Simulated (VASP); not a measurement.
Write the native input for VASP 6.6.1 that does the following.

| Property | Result |
| --- | --- |
| Task | single point |
| Functional | PBE |
| Potentials or basis | VASP PAW PBE potentials, release 64 (H, Si, C, O) |
| Cutoff | 520 eV |
| k mesh | 1 × 1 × 1 |
| Occupations | fermi-dirac, width 0.02 eV |
| Spin | no spin polarisation |
| Dipole correction | no |
| Further INCAR settings | ALGO = Normal; EDIFF = 1e-06; NBANDS = 70; NELMDL = -8 |

The structure of Si20H8CO lies in POSCAR:

```
Si20H8CO
1.0
    7.6791800000      0.0000000000      0.0000000000
    0.0000000000      7.6791800000      0.0000000000
    0.0000000000      0.0000000000     19.2555000000
H Si C O
8 20 1 1
Direct
    0.4093926695      0.0000000000      0.0519332139
    0.0906086327      0.0000000000      0.0519332139
    0.9093939718      0.0000000000      0.0519332139
    0.5906099349      0.0000000000      0.0519332139
    0.4093926695      0.5000013022      0.0519332139
    0.0906086327      0.5000013022      0.0519332139
    0.9093939718      0.5000013022      0.0519332139
    0.5906099349      0.5000013022      0.0519332139
    0.2500006511      0.0000000000      0.0968814105
    0.7500019533      0.0000000000      0.0968814105
    0.2500006511      0.5000013022      0.0968814105
    0.7500019533      0.5000013022      0.0968814105
    0.2727114093      0.2611997635      0.1651008803
    0.7419542191      0.2511856735      0.1644465218
    0.2533473626      0.7526715092      0.1682428397
    0.7401180855      0.7539086205      0.1762717146
    0.0191036022      0.2809935436      0.2308691023
    0.4973708130      0.2985735456      0.2329879775
   -0.0012631557      0.7430611081      0.2383838384
    0.5105102368      0.7709677335      0.2477681701
   -0.0300162257     -0.0106000901      0.3039131677
    0.4626796090      0.0311752036      0.3195294851
    0.0001692889      0.4990246354      0.3239697749
    0.4282358273      0.5104451257      0.3051335982
    0.1999432231      0.1405749051      0.3449507933
    0.7391804854      0.0674290745      0.3955908701
    0.2051390904      0.4254881381      0.4079146218
    0.7096721265      0.3963183569      0.3569006258
    0.7919204915      0.4426253845      0.4361195503
    0.8635557442      0.4191593373      0.4852691439
```

The input as run:

INCAR

```
SYSTEM = Si20H8CO
PREC = Accurate
ENCUT = 520
EDIFF = 1E-6
ISMEAR = -1
SIGMA = 0.02
LREAL = .FALSE.
LASPH = .TRUE.
NELM = 120
ALGO = Normal
ISIF = 2
LWAVE = .FALSE.
LCHARG = .FALSE.
GGA = PE
NBANDS = 70
GGA_COMPAT = .FALSE.
NELMDL = -8
```

KPOINTS

```
Automatic mesh
0
G
  1 1 1
  0 0 0
```

Potentials or basis: VASP PAW PBE potentials, release 64 (H, Si, C, O).

Command:

```bash
$ cat potpaw_PBE.64/H/POTCAR potpaw_PBE.64/Si/POTCAR potpaw_PBE.64/C/POTCAR potpaw_PBE.64/O/POTCAR > POTCAR
$ mpirun -np 1 vasp_gam > vasp.out
```

Results of the run:

```
Largest force : 8.096 eV/Å
```

Caveat: the k points lie up to 0.82 Å⁻¹ apart, too coarse for converged energies, forces and pressures; the atoms stand as in a frame of molecular dynamics; there is no dipole correction, which matters where the two faces differ.

It took 5.1 min on 1 thread of Intel Xeon 8481C, with other jobs on the host, peak memory 1 GiB.
